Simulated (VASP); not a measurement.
The system is PbSe.

```
Pb Se
1.0
     0.00000    3.06065    3.06065
     3.06065    0.00000    3.06065
     3.06065    3.06065    0.00000
Pb Se
1 1
Cartesian
  0.0000 0.0000 0.0000
  3.0606 3.0606 3.0606
```

```yaml
Program: VASP 6.6.1
Task: relaxation of cell and atoms
Functional: LDA
Potentials_or_basis: VASP PAW LDA potentials, release 64 (Pb_d, Se)
Cutoff: 500 eV
k_mesh: 12 × 12 × 12
Occupations: fermi-dirac, width 0.05 eV
Spin: no spin polarisation
```

At the start: pressure -2.0 GPa; volume 28.67 Å³/atom.

Where does the relaxation end?

Over 3 steps the energy falls by 6.7 meV/atom and the volume is 27.62 Å³/atom (-3.7 %); space group Fm-3m (No. 225, to 0.1 Å) before and after.

Step by step:
```
step  energy change (eV)  largest force (eV/Å)  pressure (GPa)  volume (Å³)
   1              0.0000                0.0000           -1.99        57.34
   2             -0.0113                0.0000            0.89        54.43
   3             -0.0135                0.0000            0.00        55.24
```

Final structure:
```
Pb Se
1.0
     0.00000    3.02287    3.02287
     3.02287    0.00000    3.02287
     3.02287    3.02287    0.00000
Pb Se
1 1
Direct
  0.00000 0.00000 0.00000
  0.50000 0.50000 0.50000
```

Run time: the LDA cell relaxation behind this (2 atoms in its input) took 79 s (wall time) on one MPI rank of Intel Xeon 8481C. The command was `mpirun -np 1 vasp_std > vasp.out`. The host was shared with other jobs, which can slow a run.
